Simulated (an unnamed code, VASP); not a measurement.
**One calculation of H, two programs**

```
H
1.0
     5.83150    0.00000    0.00000
    -2.91575    5.05023    0.00000
     0.00000    0.00000    4.20920
H
2
Direct
  0.33333 0.66667 0.25000
  0.66667 0.33333 0.75000
```

Alike in both runs: task single point; functional PBE; k mesh 6 × 6 × 6; occupations gaussian, width 0.05 eV; collinear spin.

```csv
,VASP,unnamed code
version,VASP 6.6.1,unnamed code
potentials or method,"VASP PAW PBE potentials, release 64 (H)","scalar-relativistic, plane waves, PAW"
plane-wave cutoff (eV),520,520
valence electrons in the cell,2,2
```

The unnamed code gave:

```
gap on the k mesh at the Fermi level (eV)                     : 6.60
least direct gap on the mesh (eV)                             : 6.60
pressure (GPa)                                                : 0.0
net moment per atom (μB)                                      : 1.00
size of the moment on the site where the two differ most (μB) : 0.96
```

Problem. What did VASP give for the same quantities?

Solution. gap on the k mesh at the Fermi level (eV): 6.79; least direct gap on the mesh (eV): 7.16; pressure (GPa): 0.0; net moment per atom (μB): 1.00; size of the moment on the site where the two differ most (μB): 0.38.

Site moments also hang on the region over which each program counts them. The unnamed code's warnings: band edge not confirmed under output density, nearly empty spin channel levels not settled.

Cost of the runs:

|  | VASP | unnamed code |
| --- | --- | --- |
| wall time | not given | 16 s |
| run on | 1 core | 1 thread |
| processor | AMD EPYC 9755 | Arm Neoverse V1 |
| launch command | `mpirun -np 1 vasp_std > vasp.out` | `dft run input.yaml --threads 1 --pin off --max-ram 2048MiB --backend cpu --events-out ev --progress --plain --runs-dir out` |

Each run was timed once on a host shared with other jobs, which can slow it. A time includes anything else that the run computed. The unnamed code was a development build. These times show the scale of the cost.
